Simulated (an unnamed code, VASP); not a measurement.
Two plane-wave programs on Al4Ni3Pd

```
Al Ni Pd
1.0
     4.14396    0.00000    0.00000
     0.00000    4.14396    0.00000
     0.00000    0.00000    5.94591
Al Ni Pd
4 3 1
Direct
  0.00000 0.50000 0.73919
  0.00000 0.50000 0.26081
  0.50000 0.00000 0.73919
  0.50000 0.00000 0.26081
  0.00000 0.00000 0.50000
  0.50000 0.50000 0.00000
  0.50000 0.50000 0.50000
  0.00000 0.00000 0.00000
```

Alike in both runs: functional PBE; k mesh 10 × 10 × 6; occupations gaussian, width 0.1 eV; no spin polarisation.

The unnamed code relaxed the structure, and its values are those at the end. VASP's run is a single point on that final structure, the one shown.

```csv
,VASP,unnamed code
version,VASP 6.6.1,unnamed code
potentials or method,"VASP PAW PBE potentials, release 64 (Al, Ni, Pd)","scalar-relativistic, plane waves, PAW"
plane-wave cutoff (eV),600,420
valence electrons in the cell,52,84
```

```csv
,VASP,unnamed code,unnamed code less VASP
gap on the k mesh at the Fermi level (eV),none,none,-
pressure (GPa),0.0,0.0,0.00
```

A gap of «none» marks a metal or a gap that the smearing closes. VASP's potentials hold 52 valence electrons a cell and the unnamed code's 84, so a difference there can come from the potentials and not from the codes.

Run times:

|  | unnamed code | VASP |
| --- | --- | --- |
| wall time | 146 s | not given |
| run on | 1 thread | 1 core |
| processor | Arm Neoverse V2 | virtual AMD Turin |
| launch command | `dft run input.yaml --threads 1 --pin off --max-ram 2560MiB --backend cpu --events-out ev --progress --plain --runs-dir out` | `mpirun -np 1 vasp_std > vasp.out` |

Each time is that of a single run on a shared host, so it is rough. The unnamed code's time covers its whole relaxation, of 5 steps. The unnamed code was a development build. These times show the scale of the cost.
